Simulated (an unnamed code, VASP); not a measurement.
# Two plane-wave programs on BaTiO3

Contents of INCAR:

```
SYSTEM = BaTiO3
PREC = Accurate
ENCUT = 520
EDIFF = 1E-6
ISMEAR = 0
SIGMA = 0.05
LREAL = .False.
LASPH = .True.
NELM = 150
ALGO = Normal
ISIF = 2
LWAVE = .False.
LCHARG = .False.
LMAXMIX = 4
LDAU = .True.
LDAUTYPE = 2
LDAUL = -1 2 -1
LDAUU = 0 4 0
LDAUJ = 0 0 0
LDAUPRINT = 1
GGA = PE
NBANDS = 28
```

The input KPOINTS:

```
Automatic mesh
0
Gamma
  8 8 8
  0 0 0
```

POSCAR

```
BaTiO3
1.0
    4.0622910132      0.0000000000      0.0000000000
    0.0000000000      4.0622910132      0.0000000000
    0.0000000000      0.0000000000      4.0622910132
Ba Ti O
1 1 3
Direct
    0.5004578627      0.5000000000      0.5000000000
    0.0169457659      0.0000000000      0.0000000000
    0.4724487242      0.0000000000      0.0000000000
   -0.0135391909      0.5000000000      0.0000000000
   -0.0135391909      0.0000000000      0.5000000000
```

Input for the unnamed code:

```yaml
crystal:
  lattice:
    - [4.0622910132, 0.0, 0.0]
    - [0.0, 4.0622910132, 0.0]
    - [0.0, 0.0, 4.0622910132]
  atoms:
    - { symbol: Ba, position: [0.5004578627, 0.5, 0.5] }
    - { symbol: Ti, position: [0.0169457659, 0.0, 0.0] }
    - { symbol: O, position: [0.4724487242, 0.0, 0.0] }
    - { symbol: O, position: [-0.0135391909, 0.5, 0.0] }
    - { symbol: O, position: [-0.0135391909, 0.0, 0.5] }
basis:
  ecutwfc: 520.0
kpoints:
  mp_grid: { grid: [8, 8, 8] }
hamiltonian:
  xc: pbe
  pseudopotentials: { kind: paw, paw: { folder: soft_1 } }
  hubbard: { sites: [{ species: Ti, l: d, u_eff: 4.0 }] }
scf:
  occupations: { method: gaussian, width: 0.05 }
output:
  forces: true
  stress: true
  eigenvalues: true
```

Change from the starting cell: mode 1 frozen in at -0.111 Å, equal normal strain along x, y and z +0.0083.

Alike in both runs: task single point; functional PBE; k mesh 8 × 8 × 8; occupations gaussian, width 0.05 eV; no spin polarisation; Hubbard terms Ti d U = 4.0 eV.

```csv
,VASP,unnamed code
version,VASP 6.6.1,unnamed code
potentials or method,"VASP PAW PBE potentials, release 64 (Ba_sv, Ti_sv, O)","scalar-relativistic, plane waves, PAW"
plane-wave cutoff (eV),520,520
valence electrons in the cell,40,40
```

|  | VASP | unnamed code | unnamed code less VASP |
| --- | --- | --- | --- |
| gap on the k mesh at the Fermi level (eV) | 2.19 | 2.25 | +0.058 |
| least direct gap on the mesh (eV) | 2.59 | 2.62 | +0.028 |
| pressure (GPa) | 1.4 | -1.9 | -3.32 |
| traceless stress, the component that is largest in VASP (GPa) | 3.07 | 2.43 | -0.639 |
| rms of the force components (eV/Å) | 0.256 | 0.050 | -0.2058 |

The programs project onto different local orbitals, so the same U acts differently, and such runs can settle in different states. Atom by atom the forces differ by 0.210 eV/Å (rms over components).

Neither program's run includes spin-orbit coupling.

Run times:

- unnamed code: 23 s of wall time on 2 threads of an Arm Neoverse N1, started by `dft run input.yaml --threads 2 --pin off --max-ram 4096MiB --backend cpu --events-out ev --progress --plain --runs-dir out`.

Each run was timed once on a shared host, so it is rough. A time includes anything else that the run computed. The unnamed code was a development build. These times show the scale of the cost.
